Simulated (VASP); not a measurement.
Here is a VASP 6.6.1 calculation.

File POSCAR:

```
GaN
1.0
    0.0000000000      2.1085153661      2.1085153661
    2.1085153661      0.0000000000      2.1085153661
    2.1085153661      2.1085153661      0.0000000000
Ga N
1 1
Direct
    0.5000000000      0.5000000000      0.5000000000
    0.0000000000      0.0000000000      0.0000000000
```

The input INCAR.step1:

```
SYSTEM = GaN
PREC = Accurate
ENCUT = 520
EDIFF = 1E-5
ISMEAR = 0
SIGMA = 0.01
LREAL = .FALSE.
LASPH = .TRUE.
NELM = 80
ALGO = Normal
ISIF = 2
LWAVE = .TRUE.
NBANDS = 16
GGA = PE
```

Contents of INCAR.step2:

```
SYSTEM = GaN
PREC = Accurate
ENCUT = 520
EDIFF = 1E-7
ISMEAR = 0
SIGMA = 0.01
LREAL = .FALSE.
LASPH = .TRUE.
NELM = 80
ALGO = Normal
ISIF = 2
LWAVE = .FALSE.
LCHARG = .TRUE.
GGA = PE
LHFCALC = .TRUE.
HFSCREEN = 0.2079
PRECFOCK = Normal
LELF = .TRUE.
LVHAR = .TRUE.
NBANDS = 16
ISTART = 1
```

File KPOINTS:

```
regular mesh
0
G
  6 6 6
  0 0 0
```

Potentials or basis: VASP PAW PBE potentials, release 64 (Ga_d, N).

Run with:

```console
$ cat potpaw_PBE.64/Ga_d/POTCAR potpaw_PBE.64/N/POTCAR > POTCAR
$ cp INCAR.step1 INCAR
$ mpirun -np 1 vasp_std > vasp.out
$ cp INCAR.step2 INCAR
$ mpirun -np 1 vasp_std > vasp.out
```

Q: What does it give for the pressure?

A: -0.5 GPa.

Q: Estimate the band gap on the k mesh.

A: 1.89 eV (least direct gap 4.16 eV).

Caveat: the k points lie up to 0.43 Å⁻¹ apart; the PAW data sets were made with another functional, which shifts forces and pressure a little. A k mesh can miss the band edges.

The HSE06 single point behind this (2 atoms in its input) took 30 min of wall time on one MPI rank of AMD EPYC 7R13 (Zen 3). The host was shared, so the time is rough.
